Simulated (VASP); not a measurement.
# ZnS (P6_3mc) in VASP: elastic constants with PBEsol

Aim: the elastic constants of ZnS with PBEsol.

Everything below comes from runs of VASP 6.6.1. Logs are shortened: lines on timing, memory, paths and dates and some standing lists are left out, and cuts for length are marked.

### 1 The cell of the first run

Symmetry: P6_3mc, No. 186, hexagonal system. The conventional cell has a = 3.751 Å, b = 3.751 Å, c = 6.160 Å, α = 90.00°, β = 90.00°, γ = 120.00°. Zn (site symmetry 3m) has 4 S at 2.30 Å within 3.0 Å. S (site symmetry 3m) has 4 Zn at 2.30 Å within 3.0 Å.

### 2 Elastic constants, PBEsol

Contents of INCAR:

```
SYSTEM = ZnS
PREC = Accurate
ENCUT = 600
EDIFF = 1E-8
ISMEAR = 0
SIGMA = 0.01
LREAL = .False.
LASPH = .True.
NELM = 60
ALGO = Normal
ISIF = 3
LWAVE = .False.
LCHARG = .False.
GGA = PS
IBRION = 6
NFREE = 2
POTIM = 0.015
NSW = 1
```

Contents of KPOINTS:

```
Automatic mesh
0
Gamma
  6 6 4
  0 0 0
```

Contents of POSCAR:

```
ZnS
1.0
    3.7513532153      0.0000000000      0.0000000000
   -1.8756766076      3.2487671830      0.0000000000
    0.0000000000      0.0000000000      6.1604495784
Zn S
2 2
Direct
    0.3333333333      0.6666666667      0.0055529737
    0.6666666667      0.3333333333      0.5055529737
    0.3333333333      0.6666666667      0.3794470263
    0.6666666667      0.3333333333      0.8794470263
```

Potentials or basis: VASP PAW PBE potentials, release 64 (Zn, S).

Run with:

```
cat potpaw_PBE.64/Zn/POTCAR potpaw_PBE.64/S/POTCAR > POTCAR
mpirun -np 1 vasp_std > vasp.out
```

OUTCAR:

```text
SYSTEM = ZnS
   PREC = Accurate
   ENCUT = 600
   EDIFF = 1E-8
   ISMEAR = 0
   LREAL = .False.
   LASPH = .True.
   NELM = 60
   ISIF = 3
   GGA = PS
   IBRION = 6
   NFREE = 2
   POTIM = 0.015
   NSW = 1

 ion  position               nearest neighbor table
   1  0.333  0.667  0.006-   4 2.30   4 2.30   4 2.30   3 2.30
   2  0.667  0.333  0.506-   3 2.30   3 2.30   3 2.30   4 2.30
   3  0.333  0.667  0.379-   2 2.30   2 2.30   2 2.30   1 2.30
   4  0.667  0.333  0.879-   1 2.30   1 2.30   1 2.30   2 2.30

  LATTYP: Found a hexagonal cell.
 ALAT       =     3.7513532153
 C/A-ratio  =     1.6421939564

  Lattice vectors:

 A1 = (   3.7513532153,   0.0000000000,   0.0000000000)
 A2 = (  -1.8756766076,   3.2487671830,   0.0000000000)
 A3 = (   0.0000000000,   0.0000000000,   6.1604495784)

Analysis of symmetry for initial positions (statically):
=====================================================================
 Subroutine PRICEL returns:
 Original cell was already a primitive cell.

 Routine SETGRP: Setting up the symmetry group for a
 hexagonal supercell.

 Subroutine GETGRP returns: Found 12 space group operations
 (whereof  6 operations were pure point group operations)
 out of a pool of 24 trial point group operations.

The static configuration has the point symmetry C_3v.
 The point group associated with its full space group is C_6v.

Analysis of symmetry for dynamics (positions and initial velocities):
=====================================================================
 Subroutine PRICEL returns:
 Original cell was already a primitive cell.

 Routine SETGRP: Setting up the symmetry group for a
 hexagonal supercell.

 Subroutine GETGRP returns: Found 12 space group operations
 (whereof  6 operations were pure point group operations)
 out of a pool of 24 trial point group operations.

[... 344 lines left out ...]

 Free energy of the ion-electron system (eV)
  ---------------------------------------------------
  ext. energy  EPLUGINS =         0.00000000
  ---------------------------------------------------
  free energy    TOTEN  =       -15.14878706 eV

  energy without entropy =      -15.14878706  energy(sigma->0) =      -15.14878706

 E-fermi :   2.6154     XC(G=0): -10.0777

 val. band max:        2.5183948173   @ k =   0.0000   0.0000   0.0000
 cond. band min:       4.7814237145   @ k =   0.0000   0.0000   0.0000
 fundamental gap:      2.2630288972
 Fermi energy:         2.6154388279

 k-point     1 :       0.0000    0.0000    0.0000
  band No.  band energies     occupation
      1     -11.0322      2.00000
      2      -9.9855      2.00000
      3      -4.0934      2.00000
      4      -4.0632      2.00000
      5      -4.0632      2.00000
      6      -3.9684      2.00000
[... 620 lines left out ...]
  FREE ENERGIE OF THE ION-ELECTRON SYSTEM (eV)
  ---------------------------------------------------
  free  energy   TOTEN  =       -15.1487870590 eV

  energy  without entropy=      -15.1487870590  energy(sigma->0) =      -15.14878706

 INTERNAL STRAIN TENSORS FROM STRAINED CELLS
 ============================================

 INTERNAL STRAIN TENSOR FOR ION    1 for displacements in x,y,z  (eV/Angst):
          X           Y           Z          XY          YZ          ZX
  --------------------------------------------------------------------------------
  x    -0.00000     0.00000     0.00000    -5.81225    -0.00000    -4.40748
  y    -5.82820     5.84390     0.00000     0.00012    -4.40853    -0.00007
  z    -4.34263    -4.34808     7.98535    -0.00127     0.00048    -0.00008

 INTERNAL STRAIN TENSORS FROM DISPLACED ATOMS
 ============================================

 INTERNAL STRAIN TENSOR FOR ION    1 for displacements in x,y,z  (eV/Angst):
          X           Y           Z          XY          YZ          ZX
  --------------------------------------------------------------------------------
  x    -0.00000     0.00000     0.00000    -5.81154    -0.00000    -4.41337
  y    -5.81154     5.81154    -0.00000     0.00000    -4.41337    -0.00000
  z    -4.31420    -4.31420     7.96218    -0.00000     0.00000    -0.00000

 INTERNAL STRAIN TENSOR FOR ION    4 for displacements in x,y,z  (eV/Angst):
          X           Y           Z          XY          YZ          ZX
  --------------------------------------------------------------------------------
  x     0.00000    -0.00000     0.00000     7.35430     0.00000     4.40785
  y     7.35430    -7.35430    -0.00000    -0.00000     4.40785     0.00000
  z     4.33253     4.33253    -7.91715     0.00000     0.00000    -0.00000

 Eigenvectors and eigenvalues of the dynamical matrix
 ----------------------------------------------------

   1 f  =   10.488086 THz    65.898587 2PiTHz  349.844887 cm-1    43.375218 meV
             X         Y         Z           dx          dy          dz
     -0.000000  2.165845  0.034209    -0.000000   -0.000000    0.147326
      1.875677  1.082922  3.114434     0.000000    0.000000   -0.147326
     -0.000000  2.165845  2.337564    -0.000000   -0.000000   -0.691589
      1.875677  1.082922  5.417789     0.000000    0.000000    0.691589
[... 71 lines left out ...]
  12 f/i=    0.014132 THz     0.088797 2PiTHz    0.471407 cm-1     0.058447 meV
             X         Y         Z           dx          dy          dz
     -0.000000  2.165845  0.034209    -0.000000   -0.000000    0.579869
      1.875677  1.082922  3.114434    -0.000000   -0.000000    0.579869
     -0.000000  2.165845  2.337564    -0.000000   -0.000000    0.404663
      1.875677  1.082922  5.417789    -0.000000   -0.000000    0.404663

--------------------------------------------------------------------------------------------------------

 ELASTIC MODULI CONTR FROM IONIC RELAXATION (kBar)
 Direction    XX          YY          ZZ          XY          YZ          ZX
 --------------------------------------------------------------------------------
 XX        -409.1707    169.1598    220.3826     -0.0000      0.0000     -0.0000
 YY         169.1598   -409.1707    220.3826     -0.0000      0.0000      0.0000
 ZZ         220.3826    220.3826   -404.7192      0.0000     -0.0000     -0.0000
 XY          -0.0000     -0.0000      0.0000   -289.1653     -0.0000      0.0000
 YZ          -0.0000      0.0000     -0.0000      0.0000   -121.8260     -0.0000
 ZX          -0.0000      0.0000     -0.0000      0.0000     -0.0000   -121.8258
 --------------------------------------------------------------------------------

 TOTAL ELASTIC MODULI (kBar)
 Direction    XX          YY          ZZ          XY          YZ          ZX
 --------------------------------------------------------------------------------
 XX        1332.5465    674.6372    533.7855      0.0000      0.0000     -0.0000
 YY         674.6372   1332.5465    533.7855      0.0000      0.0000      0.0000
 ZZ         533.7855    533.7855   1593.4344      0.0000     -0.0000     -0.0000
 XY           0.0000      0.0000      0.0000    328.9547     -0.0000      0.0000
 YZ          -0.0000      0.0000     -0.0000      0.0000    278.1250      0.0000
 ZX          -0.0000      0.0000     -0.0000      0.0000      0.0000    278.1251
 --------------------------------------------------------------------------------
```

stdout:

```text
POSCAR found type information on POSCAR ZnS
 POSCAR found :  2 types and       4 ions
 scaLAPACK will be used
 -----------------------------------------------------------------------------
|                                                                             |
|                                                                             |
|     You enforced a specific xc type in the INCAR file but a different       |
|     I HOPE YOU KNOW WHAT YOU ARE DOING!                                     |
[... 40 lines left out ...]
 Finite differences progress:
 bond charge predicted
 Finite differences progress:
 bond charge predicted
 Finite differences progress:
 bond charge predicted
 Finite differences progress:
 bond charge predicted
 Finite differences progress:
 bond charge predicted
 Finite differences progress:
 bond charge predicted
 Finite differences progress:
```

Run time: 12 min. Hardware: 1 thread of Intel Xeon 6975P-C (Granite Rapids), shared host; peak memory 0.37 GiB.

What came out:

```yaml
Voigt_bulk_modulus: 88 GPa
Highest_phonon_frequency_at_Γ_LO-TO_splitting_left_out: 350 cm⁻¹
```

Phonon frequencies in cm⁻¹ (negative: imaginary):
| q point | frequencies |
| --- | --- |
| (0.000, 0.000, 0.000) | 0 0 0 65 65 198 290 294 294 300 300 350 |

Elastic tensor in Voigt notation (GPa, in the Cartesian axes of the cell as first typed):
```
135  70  56   0   0   0
 70 135  56   0   0   0
 56  56 162   0   0   0
  0   0   0  28   0   0
  0   0   0   0  28   0
  0   0   0   0   0  33
```

Clamped-ion elastic tensor (GPa):
```
176  53  34   0   0   0
 53 176  34   0   0   0
 34  34 202   0   0   0
  0   0   0  40   0   0
  0   0   0   0  40   0
  0   0   0   0   0  62
```

Pressure term: the cell is under a pressure of 2.2 GPa, the mean of the first three numbers on OUTCAR's first "in kB" line. By the convention of its IBRION = 6 tables, VASP leaves the pressure out of the nine constants of the upper-left block (C11, C12, …, C33). The slopes of stress against strain, which give the moduli and decide stability, include it. So 2.2 GPa was added to those nine, and the others, such as C44, are unchanged. That makes C11 135 GPa in place of 133, and the Voigt bulk modulus 88 GPa in place of 86. The table in the OUTCAR excerpt is as VASP printed it.

Caveat: the cell is under stress, which shifts elastic constants; the PAW data sets were made with another functional, which shifts forces and pressure a little.
